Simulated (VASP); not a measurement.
A run of VASP 6.6.1 is set up as follows.

INCAR

```
PREC = Accurate
ENCUT = 500
EDIFF = 1E-6
ISMEAR = 0
SIGMA = 0.02
LREAL = False
LASPH = True
NELM = 120
ALGO = Normal
ISIF = 2
LWAVE = False
LCHARG = False
GGA = PE
NBANDS = 17
GGA_COMPAT = False
```

File KPOINTS:

```
regular mesh
0
Gamma
  8 8 8
```

File POSCAR:

```
PbS
1.0
   -0.0187779814      2.9932102326      3.0119882140
    2.9932102326     -0.0187779814      3.0119882140
    2.9744322512      2.9744322512      0.0000000000
Pb S
1 1
Direct
    0.0000000000      0.0000000000      0.0000000000
    0.5000000000      0.5000000000      0.5000000000
```

Potentials or basis: VASP PAW PBE potentials, release 64 (Pb_d, S).

Command:

```console
$ cat potpaw_PBE.64/Pb_d/POTCAR potpaw_PBE.64/S/POTCAR > POTCAR
$ mpirun -np 1 vasp_std > vasp.out
```

Q: Predict the band gap on the k mesh.

A: 0.43 eV (least direct gap 0.47 eV).

Q: What does it give for the pressure?

A: 0.2 GPa.

Stress tensor (GPa, compression positive):
```
 0.41  0.25  0.00
 0.25  0.41  0.00
 0.00  0.00 -0.28
```

Caveat: the cell differs from its parent crystal (strained cell); spin-orbit coupling is left out, which moves the levels of the heavy elements. A k mesh can miss the band edges.

Run time: the PBE single point behind this (2 atoms in its input) took 58 s on one MPI rank of Intel Xeon (Emerald Rapids). The host was shared, so the time is rough.
